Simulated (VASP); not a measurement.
# AlGa2N3: single point with PBE

The system is AlGa2N3.

```
CELL_PARAMETERS angstrom
0.00000 2.25084 -2.25084
4.49678 0.00000 0.00000
-2.24839 -4.50085 -2.25001
ATOMIC_POSITIONS crystal
Al 0.00000 0.00072 0.00000
Ga 0.33422 0.33395 0.66844
Ga 0.66578 0.66551 0.33156
N 0.83752 0.59421 0.67504
N 0.16248 0.91916 0.32496
N 0.50000 0.23645 0.00000
```

| Item | Value |
| --- | --- |
| Program | VASP 6.6.1 |
| Task | single point |
| Functional | PBE |
| Potentials or basis | VASP PAW PBE potentials, release 64 (Al, Ga_d, N) |
| Cutoff | 520 eV |
| k mesh | 10 × 10 × 10 |
| Occupations | gaussian, width 0.02 eV |
| Spin | no spin polarisation |

```
Pressure               : -0.1 GPa
Largest force          : 0.032 eV/Å
Band gap on the k mesh : 2.28 eV
```

Forces on the atoms (eV/Å):
```
Al   0.003  0.000  0.000
Ga   0.004  0.003  0.003
Ga   0.004 -0.003 -0.003
N    0.010 -0.013 -0.013
N    0.010  0.013  0.013
N   -0.032  0.000  0.000
```

Stress tensor (GPa, compression positive):
```
-0.10  0.00  0.00
 0.00 -0.08  0.06
 0.00  0.06 -0.08
```

Levels at points of the mesh, in eV from the valence-band top:
```tsv
k point	band 19	band 20	band 21	band 22	band 23	band 24	band 25	band 26
(0.00, 0.00, 0.00)	-1.49	-0.08	-0.03	0.00	2.28	5.72	5.99	7.79
(0.50, 0.00, 0.00)	-2.35	-2.34	-1.67	-1.59	3.34	5.90	6.13	6.56
(0.00, 0.50, 0.00)	-1.20	-1.02	-0.77	-0.73	4.90	5.32	5.75	8.02
(0.50, 0.50, 0.00)	-2.15	-2.06	-0.80	-0.78	5.08	6.43	6.48	7.60
(0.00, 0.00, 0.50)	-1.65	-1.47	-0.52	-0.14	3.39	5.03	5.27	7.16
```

Wall time 4.8 min on 1 thread of Intel(R) Xeon(R) Platinum 8488C (Sapphire Rapids) (shared host), peak memory 0.41 GiB.

A k mesh can miss the band edges.
